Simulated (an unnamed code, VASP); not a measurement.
**One calculation of ZnO, two programs**

INCAR

```
PREC = Accurate
ENCUT = 520
EDIFF = 1E-6
ISMEAR = 1
SIGMA = 0.05
LREAL = F
LASPH = T
NELM = 120
ALGO = Normal
ISIF = 2
LWAVE = F
LCHARG = F
LDIPOL = T
IDIPOL = 3
DIPOL = 0.5 0.5 0.377
GGA = PE
IVDW = 12
NBANDS = 26
GGA_COMPAT = F
NELMDL = -8
```

Contents of KPOINTS:

```
Automatic mesh
0
Gamma
  9 9 1
```

Contents of POSCAR:

```
ZnO
1.0
    3.2718507653      0.0000000000      0.0000000000
   -1.6359253827      2.8335058801      0.0000000000
    0.0000000000      0.0000000000     17.5000000000
Zn O
2 2
Direct
    0.3333333333      0.6666666667      0.2571428571
    0.6666666667      0.8333333333      0.4971428571
    0.6666666667      0.3333333333      0.2571428571
    0.3333333333      1.1666666667      0.4971428571
```

Input for the unnamed code:

```yaml
crystal:
  lattice:
    - [3.2718507653, 0.0, 0.0]
    - [-1.6359253827, 2.8335058801, 0.0]
    - [0.0, 0.0, 17.5]
  atoms:
    - { symbol: Zn, position: [0.3333333333, 0.6666666667, 0.2571428571] }
    - { symbol: O, position: [0.6666666667, 0.3333333333, 0.2571428571] }
    - { symbol: Zn, position: [0.6666666667, 0.8333333333, 0.4971428571] }
    - { symbol: O, position: [0.3333333333, 1.1666666667, 0.4971428571] }
kpoints:
  mp_grid: { grid: [9, 9, 1] }
hamiltonian:
  xc: pbe
  pseudopotentials: { kind: paw, paw: { folder: soft_1 } }
  dispersion: d3bj
scf:
  occupations: { method: methfessel_paxton, width: 0.15 }
  mixing: { preconditioner: ldos }
  lower_state_search: light
output:
  forces: true
  eigenvalues: true
efield:
  axis: 3
  dipole_correction: true
  ramp_width: 0.04
```

Alike in both runs: task single point; functional PBE; dispersion D3(BJ); k mesh 9 × 9 × 1; no spin polarisation.

|  | VASP | unnamed code |
| --- | --- | --- |
| version | VASP 6.6.1 | unnamed code |
| potentials or method | VASP PAW PBE potentials, release 64 (Zn, O) | scalar-relativistic, plane waves, PAW |
| plane-wave cutoff (eV) | 520 | 420 |
| occupations | methfessel-paxton of order 1, width 0.05 eV | methfessel-paxton of order 1, width 0.15 eV |
| valence electrons in the cell | 36 | 36 |

VASP gave:

| Quantity | Value |
| --- | --- |
| gap on the k mesh at the Fermi level (eV) | 1.35 |
| rms of the force components (eV/Å) | 0.027 |

Task: Estimate the unnamed code's values.

Result: gap on the k mesh at the Fermi level (eV): 1.34; rms of the force components (eV/Å): 0.026.

The unnamed code's warnings: vacuum below fermi.

How long it took:

|  | unnamed code | VASP |
| --- | --- | --- |
| wall time | 6.7 s | not given |
| run on | 1 thread | 1 core |
| processor | Intel Xeon 6975P-C (Granite Rapids) | Intel Xeon 8259CL |
| launch command | `dft run input.yaml --threads 1 --pin off --max-ram 3072MiB --backend cpu --events-out ev --progress --plain --runs-dir out` | `mpirun -np 1 vasp_std > vasp.out` |

Each run was timed once on a shared host, so it is rough. A time includes anything else that the run computed. The unnamed code was a development build.
